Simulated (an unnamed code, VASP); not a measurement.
**One calculation of Co, two programs**

```
Co
1.0
     1.21100    0.69917    4.22349
    -1.21100    0.69917    4.22349
     0.00000   -1.39835    4.22349
Co
2
Direct
  0.08882 0.08882 0.08882
  0.91118 0.91118 0.91118
```

Alike in both runs: task relaxation of cell and atoms; functional PBE; k mesh 27 × 27 × 27; occupations gaussian, width 0.1 eV; no spin polarisation.

|  | VASP | unnamed code |
| --- | --- | --- |
| version | VASP 6.6.1 | unnamed code |
| potentials or method | VASP PAW PBE potentials, release 64 (Co) | scalar-relativistic, plane waves, PAW |
| plane-wave cutoff (eV) | 600 | 420 |
| valence electrons in the cell | 18 | 34 |

|  | VASP | unnamed code | unnamed code less VASP |
| --- | --- | --- | --- |
| gap on the k mesh at the Fermi level, each at its own relaxed structure (eV) | none | none | - |
| relaxed volume (Å³/atom) | 10.68 | 10.73 | +0.044 |
| relaxed length of the cell vector where the two differ most in proportion (Å) | 4.441 | 4.450 | +0.0083 |

A gap of «none» marks a metal or a gap that the smearing closes. VASP's potentials hold 18 valence electrons a cell and the unnamed code's 34, so a difference there can come from the potentials and not from the codes.
